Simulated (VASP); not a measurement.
# Te (R-3m) in VASP: notebook

Te is run at these levels: PBE+D3(BJ); tasks: single point, relaxation of cell and atoms.

Everything below comes from runs of VASP 6.6.1. Logs are shortened: lines on timing, memory, paths and dates and some standing lists are left out, and cuts for length are marked.

## (1) The cell of the first run

It takes space group R-3m (No. 166, trigonal). The conventional cell has a = 3.442 Å, b = 3.442 Å, c = 17.029 Å, α = 90.00°, β = 90.00°, γ = 120.00°. Te (site symmetry 3m) has 10 Te at 2.78 to 3.51 Å within 3.7 Å.

## (2) Single point, PBE+D3(BJ)

Input file INCAR:

```
PREC     = Accurate       # precision mode
ENCUT    = 520            # plane-wave cutoff, eV
EDIFF    = 1E-6           # SCF threshold, eV
ISMEAR   = 0              # smearing method
SIGMA    = 0.1            # smearing width, eV
LREAL    = False          # projectors in reciprocal space
LASPH    = True           # aspherical terms in the spheres
NELM     = 80             # most SCF steps
ALGO     = Normal         # electronic algorithm
ISIF     = 2              # what is computed and relaxed
LWAVE    = False          # write WAVECAR
LCHARG   = False          # write CHGCAR
GGA      = PE             # functional
IVDW     = 12             # dispersion correction
NBANDS   = 13             # bands
```

Input file KPOINTS:

```
Automatic mesh
0
Gamma
  12 12 12
```

Input file POSCAR:

```
Te
1.0
    1.7207833747      0.9934947446      5.6762316690
   -1.7207833747      0.9934947446      5.6762316690
    0.0000000000     -1.9869894893      5.6762316690
Te
2
Direct
    0.0817636549      0.0817636549      0.0817636549
    0.9182363451      0.9182363451      0.9182363451
```

Potentials or basis: VASP PAW PBE potentials, release 64 (Te).

Run with:

```console
$ cat potpaw_PBE.64/Te/POTCAR > POTCAR
$ mpirun -np 1 vasp_std > vasp.out
```

OUTCAR:

```text
PREC = Accurate
   ENCUT = 520
   EDIFF = 1E-6
   ISMEAR = 0
   LREAL = False
   LASPH = True
   NELM = 80
   ISIF = 2
   GGA = PE
   IVDW = 12
 IVDW          = 12

 ion  position               nearest neighbor table
   1  0.082  0.082  0.082-   2 2.78   2 3.51   2 3.51   2 3.51
   2  0.918  0.918  0.918-   1 2.78   1 3.51   1 3.51   1 3.51

  LATTYP: Found a trigonal (rhomboedric) cell.
 ALAT       =     6.0139615222
 COS(alpha) =     0.8362576163

  Lattice vectors:

 A1 = (   1.7207833747,   0.9934947446,   5.6762316690)
 A2 = (  -1.7207833747,   0.9934947446,   5.6762316690)
 A3 = (   0.0000000000,  -1.9869894893,   5.6762316690)

Analysis of symmetry for initial positions (statically):
=====================================================================
 Subroutine PRICEL returns:
 Original cell was already a primitive cell.

 Routine SETGRP: Setting up the symmetry group for a
 trigonal (rhombohedral) supercell.

 Subroutine GETGRP returns: Found 12 space group operations
 (whereof 12 operations were pure point group operations)
 out of a pool of 12 trial point group operations.

The static configuration has the point symmetry D_3d.

Analysis of symmetry for dynamics (positions and initial velocities):
=====================================================================
 Subroutine PRICEL returns:
 Original cell was already a primitive cell.

 Routine SETGRP: Setting up the symmetry group for a
 trigonal (rhombohedral) supercell.

 Subroutine GETGRP returns: Found 12 space group operations
 (whereof 12 operations were pure point group operations)
 out of a pool of 12 trial point group operations.

The dynamic configuration has the point symmetry D_3d.

 Subroutine INISYM returns: Found 12 space group operations
 (whereof 12 operations are pure point group operations),
 and found     1 'primitive' translations

----------------------------------------------------------------------------------------

                                     Primitive cell

  volume of cell :      58.2241

  direct lattice vectors                    reciprocal lattice vectors
     1.720783375  0.993494745  5.676231669     0.290565336  0.167757975  0.058724406
    -1.720783375  0.993494745  5.676231669    -0.290565336  0.167757975  0.058724406
     0.000000000 -1.986989489  5.676231669     0.000000000 -0.335515950  0.058724406

  length of vectors
     6.013961522  6.013961522  6.013961522     0.340616366  0.340616366  0.340616366

  position of ions in fractional coordinates (direct lattice)
     0.081763655  0.081763655  0.081763655
     0.918236345  0.918236345  0.918236345

  ion indices of the primitive-cell ions
   primitive index   ion index
                 1           1
                 2           2

----------------------------------------------------------------------------------------

 KPOINTS: Automatic mesh

Automatic generation of k-mesh.
 Grid dimensions read from file:
 generate k-points for:   12   12   12

 Generating k-lattice:

  Cartesian coordinates                     Fractional coordinates (reciprocal lattice)
     0.024213778  0.013979831  0.004893701     0.083333333  0.000000000  0.000000000
    -0.024213778  0.013979831  0.004893701     0.000000000  0.083333333  0.000000000
     0.000000000 -0.027959663  0.004893701     0.000000000  0.000000000  0.083333333

  Length of vectors
     0.028384697  0.028384697  0.028384697

  Shift w.r.t. Gamma in fractional coordinates (k-lattice)
     0.000000000  0.000000000  0.000000000

 Subroutine IBZKPT returns following result:
 ===========================================

 Found    189 irreducible k-points:

 Following reciprocal coordinates:
            Coordinates               Weight
  0.000000  0.000000  0.000000      1.000000
  0.083333  0.000000  0.000000      6.000000
  0.166667 -0.000000  0.000000      6.000000
  0.250000  0.000000  0.000000      6.000000
  0.333333 -0.000000  0.000000      6.000000
  0.416667  0.000000 -0.000000      6.000000
[... 16 lines left out ...]
  0.500000  0.166667 -0.000000     12.000000
 -0.416667  0.166667  0.000000     12.000000
 [... further k-points ...]
   k-points           NKPTS =    189   k-points in BZ     NKDIM =    189   number of bands    NBANDS=     13
   number of dos      NEDOS =    301   number of ions     NIONS =      2
   total plane-waves  NPLWV = 110592
   dimension x,y,z NGX =    48 NGY =   48 NGZ =   48
   dimension x,y,z NGXF=    96 NGYF=   96 NGZF=   96
   ions per type =               2
   NGX,Y,Z   is equivalent  to a cutoff of  13.27, 13.27, 13.27 a.u.
   NGXF,Y,Z  is equivalent  to a cutoff of  26.54, 26.54, 26.54 a.u.
 SYSTEM =  unknown system
   PREC   = accura    normal or accurate (medium, high low for compatibility)
   ISTART =      0    job   : 0-new  1-cont  2-samecut
   ICHARG =      2    charge: 1-file 2-atom 10-const
   ISPIN  =      1    spin polarized calculation?
   LNONCOLLINEAR =      F non collinear calculations
   LSORBIT =      F    spin-orbit coupling
   LASPH  =      T    aspherical Exc in radial PAW
   ENCUT  =  520.0 eV  38.22 Ry    6.18 a.u.  11.18 11.18 11.18*2*pi/ulx,y,z
   NELM   =     80;   NELMIN=  2; NELMDL= -5     # of ELM steps
   EDIFF  = 0.1E-05   stopping-criterion for ELM
   LREAL  =      F    real-space projection
   EDIFFG = 0.1E-04   stopping-criterion for IOM
   NSW    =      0    number of steps for IOM
   IBRION =     -1    ionic relax: 0-MD 1-quasi-New 2-CG
   NFREE  =      0    steps in history (QN), initial steepest desc. (CG)
   ISIF   =      2    stress and relaxation
   ISYM   =      2    0-nonsym 1-usesym 2-fastsym
   POTIM  = 0.5000    time-step for ionic-motion
   TEBEG  =    0.0;   TEEND  =   0.0 temperature during run
   PSTRESS=    0.0 pullay stress
   NELECT =      12.0000    total number of electrons
   NUPDOWN=      -1.0000    fix difference up-down
   EMIN   =  10.00;   EMAX   =-10.00  energy-range for DOS
   EFERMI =   0.00;   METHOD = LEGACY
   ISMEAR =     0;   SIGMA  =   0.10  broadening in eV -4-tet -1-fermi 0-gaus
   EFERMI_NEDOS =   21; number of points for ismear=-14 and -15
   IALGO  =     38    algorithm
   IMIX   =      4    mixing-type and parameters
     AMIX     =   0.40;   BMIX     =  1.00
     AMIX_MAG =   1.60;   BMIX_MAG =  1.00
  volume/ion in A,a.u.               =      29.11       196.46
  Fermi-wavevector in a.u.,A,eV,Ry     =   0.967017  1.827398 12.723111  0.935122
  Thomas-Fermi vector in A             =   2.096868
   LORBIT       =      0    0 simple, 1 ext, 2 COOP (PROOUT), +10 PAW based schemes
   GGA     = PE    functional components
   LHFCALC =     F    Hartree Fock is set to
   AEXX    =    0.0000 exact exchange contribution
   IVDW    =    12    specifies the selected vdW correction
   LEPSILON=     F    determine dielectric tensor
   LRPA    =     F    only Hartree local field effects (RPA)
 non-spin polarized calculation
 Gauss-broadening in eV      SIGMA  =   0.10
  energy-cutoff  :      520.00
  volume of cell :       58.22
 maximum number of plane-waves:      1588
 NGX is ok and might be reduce to    48
   NGX = 23   NGY = 23   NGZ = 23

 number of electron      12.0000000 magnetization

 Free energy of the ion-electron system (eV)
  ---------------------------------------------------
  ext. energy  EPLUGINS =         0.00000000
  ---------------------------------------------------
  free energy    TOTEN  =        -5.80461537 eV

  energy without entropy =       -5.79779448  energy(sigma->0) =       -5.80120492

 E-fermi :   7.6658     XC(G=0):  -9.9109

 val. band max:        7.6589963122   @ k =   0.4167   0.3333   0.1667
 cond. band min:       7.6662936385   @ k =  -0.2500   0.0833   0.0833
 fundamental gap:      0.0072973263
 Fermi energy:         7.6657716955

 k-point     1 :       0.0000    0.0000    0.0000
  band No.  band energies     occupation
      1      -6.3910      2.00000
      2      -3.3359      2.00000
      3       1.1697      2.00000
      4       9.3206      0.00000
      5       9.3206      0.00000
      6      10.1610      0.00000
      7      10.1610      0.00000
      8      10.9947      0.00000
      9      14.2995      0.00000
     10      15.9124      0.00000
     11      16.7596      0.00000
     12      16.7596      0.00000
     13      16.8741      0.00000

 k-point     2 :       0.0833    0.0000    0.0000
  band No.  band energies     occupation
      1      -6.2916      2.00000
      2      -3.2585      2.00000
      3       1.2834      2.00000
      4       8.4579      0.00000
      5       9.1397      0.00000
      6       9.4175      0.00000
      7       9.9688      0.00000
      8      11.1469      0.00000
      9      14.7814      0.00000
     10      15.7634      0.00000
     11      16.2896      0.00000
     12      16.8407      0.00000
     13      17.0163      0.00000

 k-point     3 :       0.1667   -0.0000    0.0000
  band No.  band energies     occupation
      1      -5.9999      2.00000
      2      -3.0328      2.00000
      3       1.6112      2.00000
      4       6.7358      2.00000
      5       8.0470      0.00000
      6       8.7185      0.00000
      7       9.4862      0.00000
      8      11.1450      0.00000
      9      14.4519      0.00000
     10      14.8286      0.00000
     11      16.2648      0.00000
     12      16.7704      0.00000
     13      17.8567      0.00000

 k-point     4 :       0.2500    0.0000    0.0000
  band No.  band energies     occupation
      1      -5.5399      2.00000
      2      -2.6826      2.00000
      3       2.1016      2.00000
      4       4.9466      2.00000
      5       6.6098      2.00000
      6       8.2565      0.00000
      7       8.9083      0.00000
      8      10.9004      0.00000
      9      13.5781      0.00000
     10      13.8328      0.00000
     11      15.2700      0.00000
     12      17.0269      0.00000
     13      19.0288      0.00000

 k-point     5 :       0.3333   -0.0000    0.0000
  band No.  band energies     occupation
      1      -4.9703      2.00000
      2      -2.2684      2.00000
      3       2.5873      2.00000
      4       3.4244      2.00000
      5       5.4246      2.00000
      6       7.8814      0.00230
      7       8.3949      0.00000
      8      10.3034      0.00000
      9      12.6914      0.00000
     10      13.2453      0.00000
     11      14.4850      0.00000
     12      17.2750      0.00000
     13      19.2324      0.00000
[... 257 lines left out ...]
 k-point    22 :       0.4167    0.1667    0.0000
  band No.  band energies     occupation
      1      -4.6617      2.00000
      2      -2.3438      2.00000
      3       3.1528      2.00000
      4       3.4816      2.00000
      5       5.4337      2.00000
      6       6.3015      2.00000
      7       7.1788      2.00000
      8       9.8334      0.00000
      9      13.0662      0.00000
     10      15.3982      0.00000
     11      15.8493      0.00000
     12      16.7830      0.00000
     13      17.4464      0.00000

 k-point    23 :       0.5000    0.1667   -0.0000
  band No.  band energies     occupation
      1      -4.1777      2.00000
      2      -1.9763      2.00000
      3       2.4723      2.00000
      4       3.3380      2.00000
      5       5.1751      2.00000
      6       5.9285      2.00000
      7       6.4915      2.00000
      8       9.3745      0.00000
      9      12.6003      0.00000
     10      15.1258      0.00000
     11      15.7626      0.00000
     12      16.7125      0.00000
     13      17.3110      0.00000

 k-point    24 :      -0.4167    0.1667    0.0000
  band No.  band energies     occupation
      1      -4.0051      2.00000
      2      -1.7274      2.00000
      3       2.1232      2.00000
      4       3.2360      2.00000
      5       4.9729      2.00000
      6       5.6647      2.00000
      7       6.4000      2.00000
      8       9.4466      0.00000
      9      12.5032      0.00000
     10      14.9829      0.00000
     11      15.8416      0.00000
     12      16.5509      0.00000
     13      17.4371      0.00000

 [... further k-points ...]

------------------------ aborting loop because EDIFF is reached ----------------------------------------

 Edisp (eV)   -1.00931

 E8    (eV) :    -0.4627

  FORCE on cell =-STRESS in cart. coord.  units (eV):
  Direction    XX          YY          ZZ          XY          YZ          ZX
  --------------------------------------------------------------------------------------
  -------------------------------------------------------------------------------------
  Total       0.00420     0.00420    -0.04412     0.00000     0.00000     0.00000
  in kB       0.11546     0.11546    -1.21410     0.00000     0.00000     0.00000
  external pressure =       -0.33 kB  Pullay stress =        0.00 kB

 VOLUME and BASIS-vectors are now :
 -----------------------------------------------------------------------------
  energy-cutoff  :      520.00
  volume of cell :       58.22
      direct lattice vectors                 reciprocal lattice vectors
     1.720783375  0.993494745  5.676231669     0.290565336  0.167757975  0.058724406
    -1.720783375  0.993494745  5.676231669    -0.290565336  0.167757975  0.058724406
     0.000000000 -1.986989489  5.676231669     0.000000000 -0.335515950  0.058724406

 POSITION                                       TOTAL-FORCE (eV/Angst)
 -----------------------------------------------------------------------------------
      0.00000     -0.00000      1.39233         0.000000     -0.000000      0.003295
      0.00000     -0.00000     15.63637         0.000000      0.000000     -0.003295
 -----------------------------------------------------------------------------------
    total drift:                                0.000000      0.000000     -0.000000

  FREE ENERGIE OF THE ION-ELECTRON SYSTEM (eV)
  ---------------------------------------------------
  free  energy   TOTEN  =        -6.8139221842 eV

  energy  without entropy=       -6.8071012999  energy(sigma->0) =       -6.81051174
```

It took 1.9 min on 1 thread of Intel Xeon 6975P-C (Granite Rapids), shared host; peak memory 0.39 GiB.

What came out:

| Quantity | Value |
| --- | --- |
| Free energy | -6.8139 eV |
| Pressure | 0.0 GPa |
| Largest force | 0.003 eV/Å |
| Band gap on the k mesh | zero (bands 6 and 7 overlap by 4.61 eV) |
| Dispersion energy per atom | -0.505 eV |

Forces on the atoms (eV/Å):
```
Te   0.000  0.000  0.003
Te   0.000  0.000 -0.003
```

Levels at points of the mesh, in eV from the Fermi level:
```tsv
k point	band 2	band 3	band 4	band 5	band 6	band 7	band 8	band 9	band 10	band 11
(0.00, 0.00, 0.00)	-11.00	-6.50	1.65	1.65	2.50	2.50	3.33	6.63	8.25	9.09
(0.50, 0.00, 0.00)	-9.45	-5.83	-4.82	-2.82	-0.09	0.25	1.43	4.40	5.12	6.46
(0.50, 0.50, 0.00)	-10.11	-5.38	-4.97	-2.00	-0.92	0.69	1.57	4.16	6.01	7.22
(0.50, 0.50, 0.50)	-12.63	-2.80	-1.69	1.21	1.21	3.16	3.16	6.22	8.68	8.68
```

Caveat: spin-orbit coupling is left out, which moves the levels of the heavy elements.

## (3) Relaxation of cell and atoms, PBE+D3(BJ)

This run uses another cell than the first one, of 29.25 Å³/atom.

Input file INCAR:

```
ALGO = Normal
EDIFF = 1E-6
EDIFFG = -0.01
ENCUT = 600
GGA = PE
IBRION = 2
ISIF = 3
ISMEAR = 0
IVDW = 12
LASPH = T
LCHARG = F
LREAL = F
LWAVE = F
NELM = 100
NSW = 80
PREC = Accurate
SIGMA = 0.1
```

Input file KPOINTS:

```
k-points
0
Gamma
  12 12 12
```

Input file POSCAR:

```
Te
1.0
    1.7082599479      0.9862643407      5.7861217283
   -1.7082599479      0.9862643407      5.7861217283
    0.0000000000     -1.9725286816      5.7861217283
Te
2
Direct
    0.0795720390      0.0795720390      0.0795720390
    0.9204279610      0.9204279610      0.9204279610
```

Potentials or basis: VASP PAW PBE potentials, release 64 (Te).

Run with:

```console
$ cat potpaw_PBE.64/Te/POTCAR > POTCAR
$ mpirun -np 1 vasp_std > vasp.out
```

Run time: 11 min. Hardware: 1 thread of Intel Xeon 6975P-C (Granite Rapids), shared host; peak memory 0.44 GiB.

The run converged. Its results:

```yaml
Free_energy: -6.8142 eV
Relaxed_volume: 29.20 Å³/atom
Relaxed_cell: a = 5.977 Å, b = 5.977 Å, c = 5.977 Å, α = 33.65°, β = 33.65°, γ = 33.65°
Space_group_after_relaxing_to_0.1_Å: R-3m (No. 166)
Energy_gained_by_relaxing: 3.7 meV/atom
Ionic_steps: 10
Pressure_after_relaxing: 0.0 GPa
Band_gap_on_the_k_mesh: zero (bands 6 and 7 overlap by 4.46 eV)
Dispersion_energy_per_atom: -0.503 eV
```

Step by step:
```tsv
step	energy change (eV)	largest force (eV/Å)	pressure (GPa)	volume (Å³)
1	0.0000	0.1559	0.32	58.49
2	-0.0021	0.0596	-0.33	58.98
3	-0.0021	0.0433	-0.44	59.07
4	-0.0039	0.0431	-0.37	58.94
5	-0.0064	0.0372	-0.15	58.62
6	-0.0060	0.0074	0.48	57.96
7	-0.0072	0.0273	0.09	58.36
8	-0.0073	0.0236	0.15	58.30
9	-0.0073	0.0150	-0.09	58.48
10	-0.0073	0.0003	0.01	58.41
```

Final structure:
```
Te
1.0
     1.73002    0.99883    5.63337
    -1.73002    0.99883    5.63337
     0.00000   -1.99766    5.63337
Te
2
Direct
  0.08194 0.08194 0.08194
  0.91806 0.91806 0.91806
```

Levels at points of the mesh, in eV from the Fermi level:
```csv
k point,band 3,band 4,band 5,band 6,band 7,band 8,band 9,band 10
"(0.00, 0.00, 0.00)",-6.48,1.55,1.55,2.40,2.40,3.49,6.54,8.18
"(0.50, 0.00, 0.00)",-5.78,-4.82,-2.72,-0.13,0.20,1.47,4.41,5.10
"(0.50, 0.50, 0.00)",-5.32,-4.94,-1.95,-1.00,0.75,1.58,4.12,6.16
"(0.50, 0.50, 0.50)",-2.69,-1.56,1.09,1.09,3.11,3.11,6.08,8.60
```

Caveat: spin-orbit coupling is left out, which moves the levels of the heavy elements.
